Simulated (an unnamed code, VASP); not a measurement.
## In2GeS2 in VASP and in the unnamed code

```
In Ge S
1.0
    -2.62014    2.62014    4.36613
     2.62014   -2.62014    4.36613
     2.62014    2.62014   -4.36613
In Ge S
2 1 2
Cartesian
  0.0000 0.0000 7.3365
  0.0000 0.0000 1.3957
  0.0000 0.0000 4.3661
  0.0000 2.6201 2.1831
  2.6201 0.0000 2.1831
```

Alike in both runs: functional PBE; k mesh 4 × 4 × 4; occupations gaussian, width 0.1 eV; no spin polarisation.

The unnamed code relaxed the structure, and its values are those at the end. VASP's run is a single point on that final structure, the one shown.

|  | VASP | unnamed code |
| --- | --- | --- |
| version | VASP 6.6.1 | unnamed code |
| potentials or method | VASP PAW PBE potentials, release 64 (In_d, Ge_d, S) | scalar-relativistic, plane waves, PAW |
| plane-wave cutoff (eV) | 520 | 420 |
| valence electrons in the cell | 52 | 52 |

```csv
,VASP,unnamed code,unnamed code less VASP
gap on the k mesh at the Fermi level (eV),none,none,-
pressure (GPa),-0.1,0.0,+0.04
rms of the force components (eV/Å),0.007,0.006,-0.0011
```

A gap of «none» marks a metal or a gap that the smearing closes.

The k mesh is coarse, so the values compare programs but aren't converged.

Cost of the runs:

- unnamed code: 19 s of wall time on 1 thread of an Intel Xeon 6975P-C (Granite Rapids), started by `dft run input.yaml --threads 1 --pin off --max-ram 2560MiB --backend cpu --events-out ev --progress --plain --runs-dir out`.

Each time is that of a single run on a shared host, so it is rough. The unnamed code's time covers its whole relaxation, of 9 steps. The unnamed code was a development build. These times show the scale of the cost.
